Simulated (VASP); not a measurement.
# Si16O (a cell with a defect) in VASP: a series of runs

Si16O (a cell with a defect) is run at these levels: PBEsol; tasks: single point.

Everything below comes from runs of VASP 6.6.1. Logs are shortened: lines on timing, memory, paths and dates and some standing lists are left out, and cuts for length are marked.

### 1 The cell of the first run

The cell holds a defect, 17 atoms: a = 7.679 Å, b = 7.679 Å, c = 7.679 Å, α = 60.00°, β = 60.00°, γ = 60.00°.

### 2 Single point, PBEsol, collinear spin, ferromagnetic start

Input file INCAR:

```
PREC = Accurate ; ENCUT = 520
EDIFF = 1E-7 ; ISMEAR = -1
SIGMA = 0.05 ; LREAL = Auto
LASPH = True ; NELM = 150
ALGO = Normal ; ISIF = 2
LWAVE = False ; LCHARG = True
ISPIN = 2 ; MAGMOM = 0 0 0 0 0 0 0 0 0 0 0 0 0 0 0 0 1
LORBIT = 11 ; GGA = PS
LELF = True ; LVHAR = True
NBANDS = 53
```

Input file KPOINTS:

```
Automatic mesh
0
Gamma
  2 2 2
```

Input file POSCAR:

```
Si16O
1.0
    0.0000000000      5.4300000000      5.4300000000
    5.4300000000      0.0000000000      5.4300000000
    5.4300000000      5.4300000000      0.0000000000
Si O
16 1
Direct
   -0.0310773481      0.0567495396     -0.0575782689
    0.1382504604      0.1270349908      0.0967587477
    0.0928637201     -0.0231952118      0.4771362799
    0.1847053407      0.1694935543      0.5616850829
   -0.0278453039      0.4812707182     -0.0335727440
    0.0245856354      0.6623388582      0.0927255985
    0.0293093923      0.5366942910      0.4281307551
    0.1526151013      0.6247329650      0.5768139963
    0.5291804788      0.0323112339     -0.0434346225
    0.5574401473      0.1402762431      0.1560773481
    0.5355893186     -0.0211878453      0.5145395948
    0.7410128913      0.0768324125      0.5845119705
    0.3900276243      0.5505801105      0.0072836096
    0.5791988950      0.6452946593      0.0957550645
    0.5882965009      0.4421270718      0.4461786372
    0.6189226519      0.6136003683      0.6084254144
    0.3524861878      0.3973664825      0.6089318600
```

Potentials or basis: VASP PAW PBE potentials, release 64 (Si, O).

On the command line:

```console
> cat potpaw_PBE.64/Si/POTCAR potpaw_PBE.64/O/POTCAR > POTCAR
> mpirun -np 1 vasp_std > vasp.out
```

OUTCAR:

```text
PREC = Accurate
   ENCUT = 520
   EDIFF = 1E-7
   ISMEAR = -1
   LREAL = Auto
   LASPH = True
   NELM = 150
   ISIF = 2
   ISPIN = 2
   LORBIT = 11
   GGA = PS

 ion  position               nearest neighbor table
   1  0.969  0.057  0.942-   4 2.47   2 2.50   6 2.53  10 2.63
   2  0.138  0.127  0.097-   5 2.26   3 2.45   9 2.46   1 2.50
   3  0.093  0.977  0.477-  12 2.21   8 2.27   4 2.36   2 2.45
   4  0.185  0.169  0.562-  11 2.27   7 2.32   3 2.36   1 2.47  10 3.01
   5  0.972  0.481  0.966-   2 2.26   6 2.31  14 2.48   8 2.48
   6  0.025  0.662  0.093-   7 2.27   5 2.31  13 2.31   1 2.53
   7  0.029  0.537  0.428-   6 2.27   8 2.27   4 2.32  16 2.61  13 3.02
   8  0.153  0.625  0.577-  17 1.65   3 2.27   7 2.27   5 2.48  15 2.74
   9  0.529  0.032  0.957-  10 2.21  12 2.42   2 2.46  14 2.49
  10  0.557  0.140  0.156-   9 2.21  11 2.34  13 2.59   1 2.63   4 3.01
  11  0.536  0.979  0.515-   4 2.27  16 2.33  10 2.34  12 2.40
  12  0.741  0.077  0.585-   3 2.21  15 2.31  11 2.40   9 2.42
  13  0.390  0.551  0.007-   6 2.31  14 2.37  16 2.59  10 2.59   7 3.02
  14  0.579  0.645  0.096-  15 2.36  13 2.37   5 2.48   9 2.49
  15  0.588  0.442  0.446-  17 1.70  12 2.31  14 2.36  16 2.36   8 2.74
  16  0.619  0.614  0.608-  11 2.33  15 2.36  13 2.59   7 2.61
  17  0.352  0.397  0.609-   8 1.65  15 1.70

  LATTYP: Found a face centered cubic cell.
 ALAT       =    10.8600000000

  Lattice vectors:

 A1 = (   0.0000000000,   5.4300000000,   5.4300000000)
 A2 = (   5.4300000000,   0.0000000000,   5.4300000000)
 A3 = (   5.4300000000,   5.4300000000,   0.0000000000)

Analysis of symmetry for initial positions (statically):
=====================================================================
 Subroutine PRICEL returns:
 Original cell was already a primitive cell.

 Routine SETGRP: Setting up the symmetry group for a
 face centered cubic supercell.

 Subroutine GETGRP returns: Found  1 space group operations
 (whereof  1 operations were pure point group operations)
 out of a pool of 48 trial point group operations.

The static configuration has the point symmetry C_1 .

Analysis of symmetry for dynamics (positions and initial velocities):
=====================================================================
 Subroutine PRICEL returns:
 Original cell was already a primitive cell.

 Routine SETGRP: Setting up the symmetry group for a
 face centered cubic supercell.

 Subroutine GETGRP returns: Found  1 space group operations
 (whereof  1 operations were pure point group operations)
 out of a pool of 48 trial point group operations.

The dynamic configuration has the point symmetry C_1 .

Analysis of structural, dynamic, and magnetic symmetry:
=====================================================================
 Subroutine PRICEL returns:
 Original cell was already a primitive cell.

 Routine SETGRP: Setting up the symmetry group for a
 face centered cubic supercell.

 Subroutine GETGRP returns: Found  1 space group operations
 (whereof  1 operations were pure point group operations)
 out of a pool of 48 trial point group operations.

The overall configuration has the point symmetry C_1 .

 Subroutine INISYM returns: Found  1 space group operations
 (whereof  1 operations are pure point group operations),
 and found     1 'primitive' translations

----------------------------------------------------------------------------------------

                                     Primitive cell

  volume of cell :     320.2060

  direct lattice vectors                    reciprocal lattice vectors
     0.000000000  5.430000000  5.430000000    -0.092081031  0.092081031  0.092081031
     5.430000000  0.000000000  5.430000000     0.092081031 -0.092081031  0.092081031
     5.430000000  5.430000000  0.000000000     0.092081031  0.092081031 -0.092081031

  length of vectors
     7.679179644  7.679179644  7.679179644     0.159489025  0.159489025  0.159489025

  position of ions in fractional coordinates (direct lattice)
     0.968922652  0.056749540  0.942421731
     0.138250460  0.127034991  0.096758748
     0.092863720  0.976804788  0.477136280
     0.184705341  0.169493554  0.561685083
     0.972154696  0.481270718  0.966427256
     0.024585635  0.662338858  0.092725599
[... 9 lines left out ...]
     0.618922652  0.613600368  0.608425414
     0.352486188  0.397366482  0.608931860

  ion indices of the primitive-cell ions
   primitive index   ion index
                 1           1
                 2           2
                 3           3
                 4           4
                 5           5
[... 59 lines left out ...]
   ISTART =      0    job   : 0-new  1-cont  2-samecut
   ICHARG =      2    charge: 1-file 2-atom 10-const
   ISPIN  =      2    spin polarized calculation?
   LNONCOLLINEAR =      F non collinear calculations
   LSORBIT =      F    spin-orbit coupling
   LASPH  =      T    aspherical Exc in radial PAW
   ENCUT  =  520.0 eV  38.22 Ry    6.18 a.u.  14.28 14.28 14.28*2*pi/ulx,y,z
   NELM   =    150;   NELMIN=  2; NELMDL= -5     # of ELM steps
   EDIFF  = 0.1E-06   stopping-criterion for ELM
   LREAL  =      T    real-space projection
   EDIFFG = 0.1E-05   stopping-criterion for IOM
   NSW    =      0    number of steps for IOM
   IBRION =     -1    ionic relax: 0-MD 1-quasi-New 2-CG
   NFREE  =      0    steps in history (QN), initial steepest desc. (CG)
   ISIF   =      2    stress and relaxation
   ISYM   =      2    0-nonsym 1-usesym 2-fastsym
   POTIM  = 0.5000    time-step for ionic-motion
   TEBEG  =    0.0;   TEEND  =   0.0 temperature during run
   PSTRESS=    0.0 pullay stress
   NELECT =      70.0000    total number of electrons
   NUPDOWN=      -1.0000    fix difference up-down
   EMIN   =  10.00;   EMAX   =-10.00  energy-range for DOS
   EFERMI =   0.00;   METHOD = LEGACY
   ISMEAR =    -1;   SIGMA  =   0.05  broadening in eV -4-tet -1-fermi 0-gaus
   EFERMI_NEDOS =   21; number of points for ismear=-14 and -15
   IALGO  =     38    algorithm
   IMIX   =      4    mixing-type and parameters
     AMIX     =   0.40;   BMIX     =  1.00
     AMIX_MAG =   1.60;   BMIX_MAG =  1.00
  volume/ion in A,a.u.               =      18.84       127.11
  Fermi-wavevector in a.u.,A,eV,Ry     =   0.986199  1.863645 13.232857  0.972588
  Thomas-Fermi vector in A             =   2.117562
   LORBIT       =     11    0 simple, 1 ext, 2 COOP (PROOUT), +10 PAW based schemes
   GGA     = PS    functional components
   LHFCALC =     F    Hartree Fock is set to
   AEXX    =    0.0000 exact exchange contribution
   IVDW    =     0    specifies the selected vdW correction
   LEPSILON=     F    determine dielectric tensor
   LRPA    =     F    only Hartree local field effects (RPA)
 spin polarized calculation
  energy-cutoff  :      520.00
  volume of cell :      320.21
 maximum number of plane-waves:      8646
 NGX is ok and might be reduce to    60

 number of electron      69.9999998 magnetization      -0.0000341

 number of electron      69.9999998 magnetization       0.0000079

 Free energy of the ion-electron system (eV)
  ---------------------------------------------------
  ext. energy  EPLUGINS =         0.00000000
  ---------------------------------------------------
  free energy    TOTEN  =       -94.98028431 eV

  energy without entropy =      -94.97117301  energy(sigma->0) =      -94.97572866

 E-fermi :   6.0768     XC(G=0):  -9.7557

 val. band max:        5.9241549946   @ k =   0.0000   0.0000   0.0000
 cond. band min:       6.2029936802   @ k =   0.0000   0.0000   0.0000
 fundamental gap:      0.2788386856
 Fermi energy:         6.0768117280

 spin component 1

 k-point     1 :       0.0000    0.0000    0.0000
  band No.  band energies     occupation
      1     -14.8264      1.00000
      2      -5.8745      1.00000
      3      -4.4899      1.00000
      4      -3.8575      1.00000
      5      -3.6917      1.00000
      6      -3.3451      1.00000
[... 389 lines left out ...]
     46       9.7583      0.00000
     47       9.9235      0.00000
 Fermi energy:         6.0768117280

 spin component 2

 k-point     1 :       0.0000    0.0000    0.0000
  band No.  band energies     occupation
      1     -14.8264      1.00000
      2      -5.8745      1.00000
      3      -4.4899      1.00000
      4      -3.8575      1.00000
      5      -3.6917      1.00000
      6      -3.3451      1.00000
[... 389 lines left out ...]
     46       9.7583      0.00000
     47       9.9235      0.00000
 [bands above 47 left out]

------------------------ aborting loop because EDIFF is reached ----------------------------------------

  FORCE on cell =-STRESS in cart. coord.  units (eV):
  Direction    XX          YY          ZZ          XY          YZ          ZX
  --------------------------------------------------------------------------------------
  -------------------------------------------------------------------------------------
  Total        2.6917022      2.4368941     -4.6637158     -1.9365602      2.7728387      2.4602387
  in kB       13.4681548     12.1932016    -23.3352884     -9.6897395     13.8741281     12.3100081
  external PRESSURE =       0.7753560 kB  Pullay stress =       0.0000000 kB

 VOLUME and BASIS-vectors are now :
 -----------------------------------------------------------------------------
  energy-cutoff  :      520.00
  volume of cell :      320.21
      direct lattice vectors                 reciprocal lattice vectors
     0.000000000  5.430000000  5.430000000    -0.092081031  0.092081031  0.092081031
     5.430000000  0.000000000  5.430000000     0.092081031 -0.092081031  0.092081031
     5.430000000  5.430000000  0.000000000     0.092081031  0.092081031 -0.092081031

 POSITION                                       TOTAL-FORCE (eV/Angst)
 -----------------------------------------------------------------------------------
      5.42550     10.37860      5.56940         0.521556      0.740031     -0.692526
      1.21520      1.27610      1.44050        -1.298804      0.500655     -0.521469
      7.89490      3.09510      5.80830        -1.055179     -0.066758      1.752484
      3.97030      4.05290      1.92330         0.774236      0.049712     -1.524969
      7.86100     10.52650      7.89210         0.980446     -1.647511      0.243723
      4.10000      0.63700      3.73000         0.335310     -0.648409      1.745856
[... 9 lines left out ...]
      6.63560      6.66450      6.69260         0.093887      0.993057      0.032330
      5.46420      5.22050      4.07170        -0.134356      0.319027      0.623954
 -----------------------------------------------------------------------------------
    total drift:                               -0.001246     -0.000933     -0.000210

  FREE ENERGIE OF THE ION-ELECTRON SYSTEM (eV)
  ---------------------------------------------------
  free  energy   TOTEN  =       -94.9802843131 eV

  energy  without entropy=      -94.9711730080  energy(sigma->0) =      -94.97572866

 total charge

# of ion       s       p       d       tot
------------------------------------------
    1        0.769   0.806   0.000   1.575
    2        0.757   0.889   0.000   1.646
    3        0.756   0.960   0.000   1.715
    4        0.760   0.908   0.000   1.668
    5        0.765   0.914   0.000   1.679
    6        0.759   0.935   0.000   1.694
[... 9 lines left out ...]
   16        0.764   0.864   0.000   1.628
   17        1.582   3.550   0.000   5.132
--------------------------------------------------
tot         13.733  17.983   0.000  31.716

 magnetization (x)

# of ion       s       p       d       tot
------------------------------------------
    1        0.000   0.000   0.000   0.000
    2        0.000  -0.000   0.000  -0.000
    3       -0.000  -0.000   0.000  -0.000
    4        0.000  -0.000   0.000  -0.000
    5        0.000  -0.000   0.000  -0.000
    6       -0.000  -0.000   0.000  -0.000
[... 9 lines left out ...]
   16       -0.000  -0.000   0.000  -0.000
   17        0.000  -0.000   0.000  -0.000
--------------------------------------------------
tot         -0.000  -0.000   0.000  -0.000
```

Wall time 5.3 min (1 thread of Intel Xeon 6975P-C (Granite Rapids), shared host); peak memory 0.71 GiB.

Results:

| Item | Value |
| --- | --- |
| Free energy | -94.9803 eV |
| Pressure | 0.1 GPa |
| Largest force | 2.732 eV/Å |
| Band gap on the k mesh | 0.28 eV |
| Net moment | 0.00 μB per cell |
| Valence electrons inside the program's atomic spheres | Si 1.57, 1.65, 1.72, 1.67, 1.68, 1.69, 1.71, 1.61, 1.64, 1.66, 1.63 (each value once); O 5.13 |

Forces on the atoms (eV/Å):
```
Si   0.522  0.740 -0.693
Si  -1.299  0.501 -0.521
Si  -1.055 -0.067  1.752
Si   0.774  0.050 -1.525
Si   0.980 -1.648  0.244
Si   0.335 -0.648  1.746
Si   0.950 -1.067 -1.719
Si   1.226  0.173 -1.486
Si  -1.394 -0.711 -1.951
Si   0.607  0.316  2.644
Si  -0.666  0.434  0.490
Si   0.864 -0.608 -1.223
Si  -1.968  0.979  0.392
Si  -0.059  0.220  0.727
Si   0.222  0.024  0.466
Si   0.094  0.993  0.032
O   -0.134  0.319  0.624
```

Caveat: the k points lie up to 0.50 Å⁻¹ apart; the atoms stand as in a frame of molecular dynamics; the PAW data sets were made with another functional, which shifts forces and pressure a little.

### 3 Single point, PBEsol, collinear spin, ferromagnetic start

Input file INCAR:

```
PREC = Accurate
ENCUT = 520
EDIFF = 1E-6
ISMEAR = -1
SIGMA = 0.05
LREAL = Auto
LASPH = T
NELM = 150
ALGO = Normal
ISIF = 2
LWAVE = F
LCHARG = T
ISPIN = 2
MAGMOM = 0 0 0 0 0 0 0 0 0 0 0 0 0 0 0 0 1
LORBIT = 11
GGA = PS
LELF = T
LVHAR = T
NBANDS = 53
```

Input file KPOINTS:

```
regular mesh
0
Gamma
  2 2 2
```

Input file POSCAR:

```
Si16O
1.0
    0.0000000000      5.4300000000      5.4300000000
    5.4300000000      0.0000000000      5.4300000000
    5.4300000000      5.4300000000      0.0000000000
Si O
16 1
Direct
   -0.0420626151      0.0557458564     -0.0550460405
    0.1489226519      0.0855709024      0.0727900552
    0.1292817680     -0.0276795580      0.4215653775
    0.1355340700      0.1652946593      0.5813720074
   -0.0646777164      0.4946593002     -0.0257642726
    0.0533425414      0.6727716390      0.0762154696
   -0.0074953959      0.5391160221      0.4488950276
    0.1173388582      0.6111510129      0.6246316759
    0.5127808471     -0.0060589319     -0.0500552486
    0.6051933702      0.1672744015      0.1042357274
    0.5169705341      0.0117587477      0.4961049724
    0.7331307551      0.0835359116      0.5631860037
    0.4440331492      0.5439410681     -0.0261510129
    0.5800368324      0.6318784530      0.1325598527
    0.5846961326      0.4589871087      0.4908655617
    0.6580939227      0.6175782689      0.6452578269
    0.3488674033      0.4140423573      0.6278545120
```

Potentials or basis: VASP PAW PBE potentials, release 64 (Si, O).

On the command line:

```console
> cat potpaw_PBE.64/Si/POTCAR potpaw_PBE.64/O/POTCAR > POTCAR
> mpirun -np 1 vasp_std > vasp.out
```

It took 4.5 min on 1 thread of Intel Xeon 6975P-C (Granite Rapids), shared host; peak memory 0.71 GiB.

Results (log left out):

```yaml
Free_energy: -95.7700 eV
Pressure: 0.6 GPa
Largest_force: 3.019 eV/Å
Band_gap_on_the_k_mesh: 0.14 eV
Net_moment: 0.00 μB per cell
Valence_electrons_inside_the_program's_atomic_spheres: Si 1.72, 1.68, 1.65, 1.67, 1.63, 1.73, 1.66, 1.64, 1.70, 1.74 (each value once); O 5.13
```

Forces in eV/Å, atoms in the order of the input:
```
Si  -1.215  0.697 -0.571
Si   1.335 -0.641  1.136
Si   0.514  0.103 -1.723
Si  -0.679  0.250  0.459
Si   0.125  1.857  0.113
Si  -0.738  0.039  0.090
Si  -1.057  0.882  1.419
Si  -0.612 -1.253  0.921
Si   0.247  0.668  1.923
Si   0.293 -1.014 -1.860
Si  -0.966 -0.560  0.070
Si   0.631  0.732  0.220
Si   1.444  1.252 -1.825
Si   0.209 -0.125 -0.410
Si  -0.095 -0.096 -0.301
Si   0.028 -3.018  0.045
O    0.537  0.227  0.294
```

Stress tensor (GPa, compression positive):
```
 1.09 -0.92 -4.47
-0.92 -0.64  1.29
-4.47  1.29  1.32
```

Levels at points of the mesh, in eV from the valence-band top:
Spin up:
```
           k point  band 33  band 34  band 35  band 36  band 37  band 38
(0.00, 0.00, 0.00)    -0.69    -0.28     0.00     0.14     0.21     0.50
(0.50, 0.00, 0.00)    -0.70    -0.66    -0.15     0.45     0.65     1.28
(0.00, 0.50, 0.00)    -1.06    -0.82    -0.46     0.73     0.79     0.91
(0.00, 0.00, 0.50)    -1.00    -0.78    -0.28     0.76     0.78     0.99
(0.50, 0.50, 0.50)    -1.11    -0.88    -0.64     0.55     0.77     0.96
(0.50, 0.50, 0.00)    -1.02    -0.81    -0.49     0.72     0.98     1.46
(0.00, 0.50, 0.50)    -1.27    -1.12    -0.88     1.09     1.15     1.58
(0.50, 0.00, 0.50)    -1.21    -0.99    -0.85     0.86     1.13     1.51
```
Spin down:
```csv
k point,band 32,band 33,band 34,band 35,band 36,band 37,band 38,band 39
"(0.00, 0.00, 0.00)",-0.90,-0.69,-0.28,0.00,0.14,0.21,0.50,0.69
"(0.50, 0.00, 0.00)",-0.90,-0.70,-0.66,-0.15,0.45,0.65,1.28,1.33
"(0.00, 0.50, 0.00)",-1.36,-1.06,-0.82,-0.46,0.73,0.79,0.91,1.26
"(0.00, 0.00, 0.50)",-1.35,-1.00,-0.78,-0.28,0.76,0.78,0.99,1.34
"(0.50, 0.50, 0.50)",-1.27,-1.11,-0.88,-0.64,0.55,0.77,0.96,1.13
"(0.50, 0.50, 0.00)",-1.57,-1.02,-0.81,-0.49,0.72,0.98,1.46,1.81
"(0.00, 0.50, 0.50)",-1.39,-1.27,-1.12,-0.88,1.09,1.15,1.58,1.92
"(0.50, 0.00, 0.50)",-1.45,-1.21,-0.99,-0.85,0.86,1.13,1.51,1.88
```

Caveat: the k points lie up to 0.50 Å⁻¹ apart; the atoms stand as in a frame of molecular dynamics; the PAW data sets were made with another functional, which shifts forces and pressure a little.
